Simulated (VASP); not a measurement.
# Ta7Ti in VASP: a series of runs

Ta7Ti is run at these levels: PBE; tasks: single point.

All numbers are computed with VASP 6.6.1; they aren't measurements. Logs are shortened: lines on timing, memory, paths and dates and some standing lists are left out, and cuts for length are marked.

## 1. The cell of the first run

The structure is cubic, space group Im-3m (No. 229). The conventional cell has a = 6.605 Å, b = 6.605 Å, c = 6.605 Å, α = 90.00°, β = 90.00°, γ = 90.00°. Ti (site symmetry m-3m) has 14 Ta at 2.86 to 3.30 Å within 3.8 Å. Ta (site symmetry 4/mmm) has 12 Ta at 2.86 to 3.30 Å and 2 Ti at 3.30 Å within 3.8 Å. Ta (site symmetry -3m) has 2 Ti at 2.86 Å and 12 Ta at 2.86 to 3.30 Å within 3.8 Å.

The cell was generated, and may not be a known phase.

## 2. Single point, PBE

INCAR

```
ALGO = Normal
EDIFF = 1E-6
ENCUT = 500
GGA = PE
GGA_COMPAT = F
ISIF = 2
ISMEAR = 0
LASPH = T
LCHARG = F
LREAL = F
LWAVE = F
NBANDS = 54
NELM = 120
PREC = Accurate
SIGMA = 0.2
```

KPOINTS

```
k-points
0
Gamma
  4 4 4
```

POSCAR

```
Ta7Ti
1.0
   -3.3026273620      3.3026273620      3.3026273620
    3.3026273620     -3.3026273620      3.3026273620
    3.3026273620      3.3026273620     -3.3026273620
Ti Ta
1 7
Direct
    0.0000000000      0.0000000000      0.0000000000
    0.0000000000      0.5000000000      0.5000000000
    0.5000000000      0.5000000000      0.0000000000
    0.5000000000      0.0000000000      0.5000000000
    0.0000000000      0.0000000000      0.5000000000
    0.0000000000      0.5000000000      0.0000000000
    0.5000000000      0.0000000000      0.0000000000
    0.5000000000      0.5000000000      0.5000000000
```

Potentials or basis: VASP PAW PBE potentials, release 64 (Ti_sv, Ta_pv).

On the command line:

```sh
$ cat potpaw_PBE.64/Ti_sv/POTCAR potpaw_PBE.64/Ta_pv/POTCAR > POTCAR
$ mpirun -np 1 vasp_std > vasp.out
```

OUTCAR:

```text
EDIFF = 1E-6
   ENCUT = 500
   GGA = PE
   ISIF = 2
   ISMEAR = 0
   LASPH = T
   LREAL = F
   NELM = 120
   PREC = Accurate

 ion  position               nearest neighbor table
   1  0.000  0.000  0.000-   5 2.86   6 2.86   7 2.86   8 2.86   5 2.86   6 2.86   7 2.86   8 2.86

   2  0.000  0.500  0.500-   5 2.86   6 2.86   7 2.86   8 2.86   6 2.86   5 2.86   8 2.86   7 2.86
                             3 3.30   3 3.30   4 3.30   4 3.30
   3  0.500  0.500  0.000-   5 2.86   6 2.86   7 2.86   8 2.86   8 2.86   7 2.86   6 2.86   5 2.86
                             4 3.30   2 3.30   2 3.30   4 3.30
   4  0.500  0.000  0.500-   5 2.86   6 2.86   7 2.86   8 2.86   7 2.86   8 2.86   5 2.86   6 2.86
                             3 3.30   2 3.30   2 3.30   3 3.30
   5  0.000  0.000  0.500-   1 2.86   2 2.86   3 2.86   4 2.86   1 2.86   2 2.86   4 2.86   3 2.86
                             7 3.30   6 3.30   8 3.30   7 3.30   8 3.30   6 3.30
   6  0.000  0.500  0.000-   1 2.86   2 2.86   3 2.86   4 2.86   2 2.86   1 2.86   3 2.86   4 2.86
                             7 3.30   5 3.30   8 3.30   8 3.30   7 3.30   5 3.30
   7  0.500  0.000  0.000-   1 2.86   2 2.86   3 2.86   4 2.86   4 2.86   3 2.86   1 2.86   2 2.86
                             6 3.30   8 3.30   8 3.30   5 3.30   6 3.30   5 3.30
   8  0.500  0.500  0.500-   1 2.86   2 2.86   3 2.86   4 2.86   3 2.86   4 2.86   2 2.86   1 2.86
                             6 3.30   7 3.30   7 3.30   6 3.30   5 3.30   5 3.30

  LATTYP: Found a body centered cubic cell.
 ALAT       =     6.6052547240

  Lattice vectors:

 A1 = (  -3.3026273620,   3.3026273620,   3.3026273620)
 A2 = (   3.3026273620,  -3.3026273620,   3.3026273620)
 A3 = (   3.3026273620,   3.3026273620,  -3.3026273620)

Analysis of symmetry for initial positions (statically):
=====================================================================
 Subroutine PRICEL returns:
 Original cell was already a primitive cell.

 Routine SETGRP: Setting up the symmetry group for a
 body centered cubic supercell.

 Subroutine GETGRP returns: Found 48 space group operations
 (whereof 48 operations were pure point group operations)
 out of a pool of 48 trial point group operations.

The static configuration has the point symmetry O_h .

Analysis of symmetry for dynamics (positions and initial velocities):
=====================================================================
 Subroutine PRICEL returns:
 Original cell was already a primitive cell.

 Routine SETGRP: Setting up the symmetry group for a
 body centered cubic supercell.

 Subroutine GETGRP returns: Found 48 space group operations
 (whereof 48 operations were pure point group operations)
 out of a pool of 48 trial point group operations.

The dynamic configuration has the point symmetry O_h .

 Subroutine INISYM returns: Found 48 space group operations
 (whereof 48 operations are pure point group operations),
 and found     1 'primitive' translations

----------------------------------------------------------------------------------------

                                     Primitive cell

  volume of cell :     144.0916

  direct lattice vectors                    reciprocal lattice vectors
    -3.302627362  3.302627362  3.302627362     0.000000000  0.151394616  0.151394616
     3.302627362 -3.302627362  3.302627362     0.151394616  0.000000000  0.151394616
     3.302627362  3.302627362 -3.302627362     0.151394616  0.151394616  0.000000000

  length of vectors
     5.720318389  5.720318389  5.720318389     0.214104319  0.214104319  0.214104319

  position of ions in fractional coordinates (direct lattice)
     0.000000000  0.000000000  0.000000000
     0.000000000  0.500000000  0.500000000
     0.500000000  0.500000000  0.000000000
     0.500000000  0.000000000  0.500000000
     0.000000000  0.000000000  0.500000000
     0.000000000  0.500000000  0.000000000
     0.500000000  0.000000000  0.000000000
     0.500000000  0.500000000  0.500000000

  ion indices of the primitive-cell ions
   primitive index   ion index
                 1           1
                 2           2
                 3           3
                 4           4
                 5           5
                 6           6
                 7           7
                 8           8

----------------------------------------------------------------------------------------

 KPOINTS: k-points

Automatic generation of k-mesh.
 Grid dimensions read from file:
 generate k-points for:    4    4    4

 Generating k-lattice:

  Cartesian coordinates                     Fractional coordinates (reciprocal lattice)
     0.000000000  0.037848654  0.037848654     0.250000000  0.000000000  0.000000000
     0.037848654  0.000000000  0.037848654     0.000000000  0.250000000  0.000000000
     0.037848654  0.037848654  0.000000000     0.000000000  0.000000000  0.250000000

  Length of vectors
     0.053526080  0.053526080  0.053526080

  Shift w.r.t. Gamma in fractional coordinates (k-lattice)
     0.000000000  0.000000000  0.000000000

 Subroutine IBZKPT returns following result:
 ===========================================

 Found      8 irreducible k-points:

 Following reciprocal coordinates:
            Coordinates               Weight
  0.000000  0.000000  0.000000      1.000000
  0.250000  0.000000  0.000000     12.000000
  0.500000  0.000000  0.000000      6.000000
  0.250000  0.250000  0.000000     24.000000
  0.250000  0.250000  0.250000      2.000000
 -0.250000  0.250000  0.250000      6.000000
  0.500000  0.500000  0.250000     12.000000
  0.500000  0.500000  0.500000      1.000000
   k-points           NKPTS =      8   k-points in BZ     NKDIM =      8   number of bands    NBANDS=     54
   number of dos      NEDOS =    301   number of ions     NIONS =      8
   total plane-waves  NPLWV =  74088
   dimension x,y,z NGX =    42 NGY =   42 NGZ =   42
   dimension x,y,z NGXF=    84 NGYF=   84 NGZF=   84
   ions per type =               1   7
   NGX,Y,Z   is equivalent  to a cutoff of  12.21, 12.21, 12.21 a.u.
   NGXF,Y,Z  is equivalent  to a cutoff of  24.41, 24.41, 24.41 a.u.
 SYSTEM =  unknown system
   PREC   = accura    normal or accurate (medium, high low for compatibility)
   ISTART =      0    job   : 0-new  1-cont  2-samecut
   ICHARG =      2    charge: 1-file 2-atom 10-const
   ISPIN  =      1    spin polarized calculation?
   LNONCOLLINEAR =      F non collinear calculations
   LSORBIT =      F    spin-orbit coupling
   LASPH  =      T    aspherical Exc in radial PAW
   ENCUT  =  500.0 eV  36.75 Ry    6.06 a.u.  10.43 10.43 10.43*2*pi/ulx,y,z
   NELM   =    120;   NELMIN=  2; NELMDL= -5     # of ELM steps
   EDIFF  = 0.1E-05   stopping-criterion for ELM
   LREAL  =      F    real-space projection
   EDIFFG = 0.1E-04   stopping-criterion for IOM
   NSW    =      0    number of steps for IOM
   IBRION =     -1    ionic relax: 0-MD 1-quasi-New 2-CG
   NFREE  =      0    steps in history (QN), initial steepest desc. (CG)
   ISIF   =      2    stress and relaxation
   ISYM   =      2    0-nonsym 1-usesym 2-fastsym
   POTIM  = 0.5000    time-step for ionic-motion
   TEBEG  =    0.0;   TEEND  =   0.0 temperature during run
   PSTRESS=    0.0 pullay stress
   NELECT =      89.0000    total number of electrons
   NUPDOWN=      -1.0000    fix difference up-down
   EMIN   =  10.00;   EMAX   =-10.00  energy-range for DOS
   EFERMI =   0.00;   METHOD = LEGACY
   ISMEAR =     0;   SIGMA  =   0.20  broadening in eV -4-tet -1-fermi 0-gaus
   EFERMI_NEDOS =   21; number of points for ismear=-14 and -15
   IALGO  =     38    algorithm
   IMIX   =      4    mixing-type and parameters
     AMIX     =   0.40;   BMIX     =  1.00
     AMIX_MAG =   1.60;   BMIX_MAG =  1.00
  volume/ion in A,a.u.               =      18.01       121.55
  Fermi-wavevector in a.u.,A,eV,Ry     =   1.394201  2.634657 26.446940  1.943795
  Thomas-Fermi vector in A             =   2.517773
   LORBIT       =      0    0 simple, 1 ext, 2 COOP (PROOUT), +10 PAW based schemes
   GGA     = PE    functional components
   LHFCALC =     F    Hartree Fock is set to
   AEXX    =    0.0000 exact exchange contribution
   IVDW    =     0    specifies the selected vdW correction
   LEPSILON=     F    determine dielectric tensor
   LRPA    =     F    only Hartree local field effects (RPA)
 non-spin polarized calculation
 Gauss-broadening in eV      SIGMA  =   0.20
  energy-cutoff  :      500.00
  volume of cell :      144.09
 maximum number of plane-waves:      3700
 NGX is ok and might be reduce to    42

 number of electron      89.0000015 magnetization

 Free energy of the ion-electron system (eV)
  ---------------------------------------------------
  ext. energy  EPLUGINS =         0.00000000
  ---------------------------------------------------
  free energy    TOTEN  =       -90.58360830 eV

  energy without entropy =      -90.36619544  energy(sigma->0) =      -90.47490187

 E-fermi :   5.8013     XC(G=0): -12.4600

 val. band max:        5.7804236482   @ k =   0.2500   0.2500   0.0000
 cond. band min:       5.8353454762   @ k =   0.2500   0.2500   0.0000
 fundamental gap:      0.0549218280
 Fermi energy:         5.8012932246

 k-point     1 :       0.0000    0.0000    0.0000
  band No.  band energies     occupation
      1     -50.5018      2.00000
      2     -28.4790      2.00000
      3     -28.4790      2.00000
      4     -28.4790      2.00000
      5     -28.3540      2.00000
      6     -28.3540      2.00000
[... 46 lines left out ...]
     53       9.4870      0.00000
     54       9.4876      0.00000

 k-point     2 :       0.2500    0.0000    0.0000
  band No.  band energies     occupation
      1     -50.5020      2.00000
      2     -28.4142      2.00000
      3     -28.3881      2.00000
      4     -28.3722      2.00000
      5     -28.2972      2.00000
      6     -28.2723      2.00000
[... 46 lines left out ...]
     53       9.1525      0.00000
     54       9.4222      0.00000

 k-point     3 :       0.5000    0.0000    0.0000
  band No.  band energies     occupation
      1     -50.5021      2.00000
      2     -28.3062      2.00000
      3     -28.2905      2.00000
      4     -28.2833      2.00000
      5     -28.2631      2.00000
      6     -28.1542      2.00000
[... 46 lines left out ...]
     53       8.6707      0.00000
     54       8.7539      0.00000

 k-point     4 :       0.2500    0.2500    0.0000
  band No.  band energies     occupation
      1     -50.5021      2.00000
      2     -28.3027      2.00000
      3     -28.2863      2.00000
      4     -28.2340      2.00000
      5     -28.2331      2.00000
      6     -28.1351      2.00000
[... 46 lines left out ...]
     53       8.5698      0.00000
     54       8.7183      0.00000

 k-point     5 :       0.2500    0.2500    0.2500
  band No.  band energies     occupation
      1     -50.5021      2.00000
      2     -28.1619      2.00000
      3     -28.1619      2.00000
      4     -28.1589      2.00000
      5     -28.1589      2.00000
      6     -28.1589      2.00000
[... 46 lines left out ...]
     53       9.4014      0.00000
     54       9.4014      0.00000

 k-point     6 :      -0.2500    0.2500    0.2500
  band No.  band energies     occupation
      1     -50.5021      2.00000
      2     -28.2960      2.00000
      3     -28.2960      2.00000
      4     -28.2867      2.00000
      5     -28.2238      2.00000
      6     -28.1847      2.00000
[... 46 lines left out ...]
     53       8.3584      0.00000
     54       8.4256      0.00000

 k-point     7 :       0.5000    0.5000    0.2500
  band No.  band energies     occupation
      1     -50.5022      2.00000
      2     -28.1854      2.00000
      3     -28.1843      2.00000
      4     -28.1663      2.00000
      5     -28.1583      2.00000
      6     -28.0527      2.00000
[... 46 lines left out ...]
     53       7.7600      0.00000
     54       7.7917      0.00000

 k-point     8 :       0.5000    0.5000    0.5000
  band No.  band energies     occupation
      1     -50.5024      2.00000
      2     -28.0164      2.00000
      3     -27.9898      2.00000
      4     -27.9898      2.00000
      5     -27.9582      2.00000
      6     -27.9582      2.00000
[... 46 lines left out ...]
     53       7.0661      0.00000
     54       7.0661      0.00000

------------------------ aborting loop because EDIFF is reached ----------------------------------------

  FORCE on cell =-STRESS in cart. coord.  units (eV):
  Direction    XX          YY          ZZ          XY          YZ          ZX
  --------------------------------------------------------------------------------------
  -------------------------------------------------------------------------------------
  Total        0.0808560      0.0808560      0.0808560      0.0000000      0.0000000     -0.0000000
  in kB        0.8990503      0.8990503      0.8990503      0.0000000      0.0000000     -0.0000000
  external PRESSURE =       0.8990503 kB  Pullay stress =       0.0000000 kB

 VOLUME and BASIS-vectors are now :
 -----------------------------------------------------------------------------
  energy-cutoff  :      500.00
  volume of cell :      144.09
      direct lattice vectors                 reciprocal lattice vectors
    -3.302627362  3.302627362  3.302627362     0.000000000  0.151394616  0.151394616
     3.302627362 -3.302627362  3.302627362     0.151394616  0.000000000  0.151394616
     3.302627362  3.302627362 -3.302627362     0.151394616  0.151394616  0.000000000

 POSITION                                       TOTAL-FORCE (eV/Angst)
 -----------------------------------------------------------------------------------
      0.00000      0.00000      0.00000         0.000000     -0.000000      0.000000
      3.30263      0.00000      0.00000        -0.000000     -0.000000     -0.000000
      0.00000      0.00000      3.30263        -0.000000     -0.000000      0.000000
      0.00000      3.30263      0.00000        -0.000000     -0.000000     -0.000000
      1.65131      1.65131     -1.65131        -0.000000      0.000000     -0.000000
      1.65131     -1.65131      1.65131        -0.000000      0.000000      0.000000
     -1.65131      1.65131      1.65131         0.000000      0.000000      0.000000
      1.65131      1.65131      1.65131         0.000000     -0.000000      0.000000
 -----------------------------------------------------------------------------------
    total drift:                               -0.000000     -0.000000      0.000000

  FREE ENERGIE OF THE ION-ELECTRON SYSTEM (eV)
  ---------------------------------------------------
  free  energy   TOTEN  =       -90.5836083037 eV

  energy  without entropy=      -90.3661954385  energy(sigma->0) =      -90.47490187
```

Run time: 80 s. Hardware: 1 thread of Intel Xeon (Emerald Rapids), shared host; peak memory 0.27 GiB.

Results:

```yaml
Free_energy: -90.5836 eV
Pressure: 0.1 GPa
Band_gap_on_the_k_mesh: zero (an odd number of electrons rules out a gap without spin polarisation)
```

Caveat: spin-orbit coupling is left out, which moves the levels of the heavy elements.

[end of part 1 of 2]

The gap in the log of VASP goes by the Fermi energy; the results here count the filled bands.